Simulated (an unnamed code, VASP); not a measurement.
Two plane-wave programs on Hf2N

```
Hf N
1.0
     5.31312    0.00000    0.00000
     0.00000    5.31312    0.00000
     0.00000    0.00000    3.24210
Hf N
4 2
Direct
  0.29554 0.29554 0.00000
  0.70446 0.70446 0.00000
  0.79554 0.20446 0.50000
  0.20446 0.79554 0.50000
  0.00000 0.00000 0.00000
  0.50000 0.50000 0.50000
```

Alike in both runs: task single point; functional r2SCAN; k mesh 8 × 8 × 12; occupations fermi-dirac, width 0.01 eV; no spin polarisation.

|  | VASP | unnamed code |
| --- | --- | --- |
| version | VASP 6.6.1 | unnamed code |
| potentials or method | VASP PAW PBE potentials, release 64 (Hf_pv, N) | scalar-relativistic, plane waves, PAW |
| plane-wave cutoff (eV) | 520 | 500 |
| valence electrons in the cell | 50 | 114 |

The unnamed code gave:

```
gap on the k mesh at the Fermi level (eV)                     : none
pressure (GPa)                                                : 1.4
traceless stress, the component that is largest in VASP (GPa) : 0.14
rms of the force components (eV/Å)                            : 0.007
```

Task: Estimate VASP's values.

Result: gap on the k mesh at the Fermi level (eV): none; pressure (GPa): -0.1; traceless stress, the component that is largest in VASP (GPa): 0.03; rms of the force components (eV/Å): 0.001.

VASP's potentials were made for PBE, not for r2SCAN. Atom by atom the forces differ by 0.006 eV/Å (rms over components). A gap of «none» marks a metal or a gap that the smearing closes. The functional is the same, so the differences come from potentials, cutoffs and numerics. VASP's potentials hold 50 valence electrons a cell and the unnamed code's 114, so a difference there can come from the potentials and not from the codes.

Neither program's run includes spin-orbit coupling.

Time and hardware:

- unnamed code: 33 s of wall time on 1 thread of an Intel Xeon 6975P-C (Granite Rapids), started by `dft run input.yaml --threads 1 --pin off --max-ram 2560MiB --backend cpu --events-out ev --progress --plain --runs-dir out`.

Each run was timed once on a shared host, so it is rough. A time includes anything else that the run computed. The unnamed code was a development build.
